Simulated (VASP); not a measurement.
Set up this calculation in VASP 6.6.1, as the native input.

| Property | Result |
| --- | --- |
| Task | single point |
| Functional | PBE |
| Potentials or basis | VASP PAW PBE potentials, release 64 (P) |
| Cutoff | 520 eV |
| k mesh | 10 × 7 × 3 |
| Occupations | gaussian, width 0.03 eV |
| Spin | no spin polarisation |
| Dipole correction | no |
| Further INCAR settings | ALGO = Normal; EDIFF = 1e-06; NBANDS = 30 |

The structure of P lies in POSCAR:

```
P
1.0
   -3.3104324909      0.0000000000      0.0000000000
    0.0000000000      0.0000000000     -4.5577726732
    0.0000000000    -11.7854350009      0.0000000000
P
8
Direct
    0.0000000000      0.0862797555      0.8082608737
    0.5000000000      0.0862797555      0.3294734976
    0.0000000000      0.4137202445      0.3294734976
    0.5000000000      0.4137202445      0.8082608737
    0.0000000000      0.9137202445      0.6281012547
    0.5000000000      0.9137202445      0.1493138786
    0.0000000000      0.5862797555      0.1493138786
    0.5000000000      0.5862797555      0.6281012547
```

This cell differs from its parent crystal: the distance across one plane changed.

The input as run:

INCAR

```
  ALGO = Normal
  EDIFF = 1E-6
  ENCUT = 520
  GGA = PE
  ISIF = 2
  ISMEAR = 0
  LASPH = True
  LCHARG = True
  LELF = True
  LREAL = False
  LVHAR = True
  LWAVE = False
  NBANDS = 30
  NELM = 80
  PREC = Accurate
  SIGMA = 0.03
```

KPOINTS

```
k-points
0
Gamma
  10 7 3
```

Potentials or basis: VASP PAW PBE potentials, release 64 (P).

The run is started by

```console
$ cat potpaw_PBE.64/P/POTCAR > POTCAR
$ mpirun -np 1 vasp_std > vasp.out
```

Results of the run:

* Pressure: -0.3 GPa
* Largest force: 0.070 eV/Å
* Band gap on the k mesh: 0.23 eV

Caveat: the cell differs from its parent crystal (the distance across one plane changed); this functional lacks dispersion, which binds layers or chains, so the pressure and a relaxed spacing across them are unreliable.

Wall time 3.5 min on 1 thread of Intel(R) Xeon(R) Platinum 8488C (Sapphire Rapids) (shared host), peak memory 0.38 GiB.
